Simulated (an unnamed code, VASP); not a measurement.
CdTeS4: VASP beside the unnamed code

```
Cd Te S
1.0
     0.00000    3.99114    3.99114
     3.99114    0.00000    3.99114
     3.99114    3.99114    0.00000
Cd Te S
1 1 4
Direct
  0.75000 0.75000 0.75000
  0.00000 0.00000 0.00000
  0.39090 0.39090 0.82730
  0.39090 0.82730 0.39090
  0.82730 0.39090 0.39090
  0.39090 0.39090 0.39090
```

Change from the starting cell: species swapped into the MgCu4Sn type (F-43m, No. 216).

Alike in both runs: functional PBE; k mesh 4 × 4 × 4; occupations gaussian, width 0.1 eV; no spin polarisation.

The unnamed code relaxed the structure, and its values are those at the end. VASP's run is a single point on that final structure, the one shown.

|  | VASP | unnamed code |
| --- | --- | --- |
| version | VASP 6.6.1 | unnamed code |
| potentials or method | VASP PAW PBE potentials, release 64 (Cd, Te, S) | scalar-relativistic, plane waves, PAW |
| plane-wave cutoff (eV) | 520 | 420 |
| valence electrons in the cell | 42 | 60 |

The unnamed code gave:

* gap on the k mesh at the Fermi level (eV): none
* pressure (GPa): -0.4
* rms of the force components (eV/Å): 0.024

Problem. Which values does VASP return?

Solution. gap on the k mesh at the Fermi level (eV): none; pressure (GPa): -0.5; rms of the force components (eV/Å): 0.050.

A gap of «none» marks a metal or a gap that the smearing closes. VASP's potentials hold 42 valence electrons a cell and the unnamed code's 60, so a difference there can come from the potentials and not from the codes.

Neither program's run includes spin-orbit coupling.

Time and hardware:

- unnamed code: 53 s of wall time on 1 thread of an Intel Xeon at 2.5 GHz (Skylake/Cascade Lake), started by `dft run input.yaml --threads 1 --pin off --max-ram 2560MiB --backend cpu --events-out ev --progress --plain --runs-dir out`.

Each time is that of a single run on a host shared with other jobs, which can slow it. The unnamed code's time covers its whole relaxation, of 7 steps. The unnamed code was a development build. These times show the scale of the cost.
